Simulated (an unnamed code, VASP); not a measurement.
## Two plane-wave programs on Si3BTe2

```xyz
6
Lattice="6.6412 0.0000 0.0000 -3.3206 5.7514 0.0000 0.0000 0.0000 4.0943" Properties=species:S:1:pos:R:3 pbc="T T T"
Si    3.3206    0.0000    2.0471
Si    1.6603    2.8757    2.0471
Si   -1.6603    2.8757    2.0471
B     0.0000    0.0000    0.0000
Te    0.0000    3.8343    0.0000
Te    3.3206    1.9171    0.0000
```

Change from the starting cell: species swapped into the LuB2Ru3 type (P6/mmm, No. 191).

Alike in both runs: functional PBE; k mesh 3 × 3 × 6; occupations gaussian, width 0.1 eV; no spin polarisation.

The unnamed code relaxed the structure, and its values are those at the end. VASP's run is a single point on that final structure, the one shown.

|  | VASP | unnamed code |
| --- | --- | --- |
| version | VASP 6.6.1 | unnamed code |
| potentials or method | VASP PAW PBE potentials, release 64 (Si, B, Te) | scalar-relativistic, plane waves, PAW |
| plane-wave cutoff (eV) | 520 | 420 |
| valence electrons in the cell | 27 | 47 |

```tsv
	VASP	unnamed code	unnamed code less VASP
gap on the k mesh at the Fermi level (eV)	none	none	-
pressure (GPa)	0.0	0.0	-0.02
```

A gap of «none» marks a metal or a gap that the smearing closes. VASP's potentials hold 27 valence electrons a cell and the unnamed code's 47, so a difference there can come from the potentials and not from the codes.

The k mesh is coarse, so the values compare programs but aren't converged. Neither program's run includes spin-orbit coupling.

How long it took:

- unnamed code: 14 s of wall time on 1 thread of an Intel Xeon 6975P-C (Granite Rapids), started by `dft run input.yaml --threads 1 --pin off --max-ram 2560MiB --backend cpu --events-out ev --progress --plain --runs-dir out`.

Each run was timed once on a shared host, so it is rough. The unnamed code's time covers its whole relaxation, of 7 steps. The unnamed code was a development build.
